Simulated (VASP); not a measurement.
**Cs2NdSe: single point with PBE**

Crystal: Cs2NdSe.

```
Cs Nd Se
1.0
     6.94204    0.00000    0.00000
    -3.47102    6.01198    0.00000
     0.00000    0.00000    5.62695
Cs Nd Se
2 1 1
Direct
  0.33333 0.66667 0.00000
  0.66667 0.33333 0.00000
  0.00000 0.00000 0.50000
  0.00000 0.00000 0.00000
```

The cell was generated, and may not be a known phase.

```yaml
Program: VASP 6.6.1
Task: single point
Functional: PBE
Potentials_or_basis: VASP PAW PBE potentials, release 64 (Cs_sv, Nd, Se)
Cutoff: 690 eV
k_mesh: 3 × 3 × 4
Occupations: gaussian, width 0.1 eV
Spin: no spin polarisation
```

The pressure is 0.2 GPa. The band gap on the k mesh is zero (bands 19 and 20 overlap by 0.10 eV).

Stress tensor (GPa, compression positive):
```
0.17 0.00 0.00
0.00 0.17 0.00
0.00 0.00 0.40
```

Levels at points of the mesh, in eV from the Fermi level:
```csv
k point,band 17,band 18,band 19,band 20,band 21,band 22
"(0.00, 0.00, 0.00)",-1.79,0.00,0.08,0.08,0.10,0.10
"(0.00, 0.00, 0.50)",-0.75,-0.02,-0.02,0.00,0.01,0.08
```

It took 5.3 min on 4 MPI ranks on AMD EPYC 7R43 64-Core Processor (Zen 3) (shared host), peak memory 0.54 GiB a rank.

Caveat: spin-orbit coupling is left out, which moves the levels of the heavy elements; the run has no spin polarisation; semilocal functionals describe open f shells poorly, which spoils levels, moments and volumes. With open d or f shells a metallic result of PBE can be an artefact of self-interaction; +U or a hybrid may open a gap.
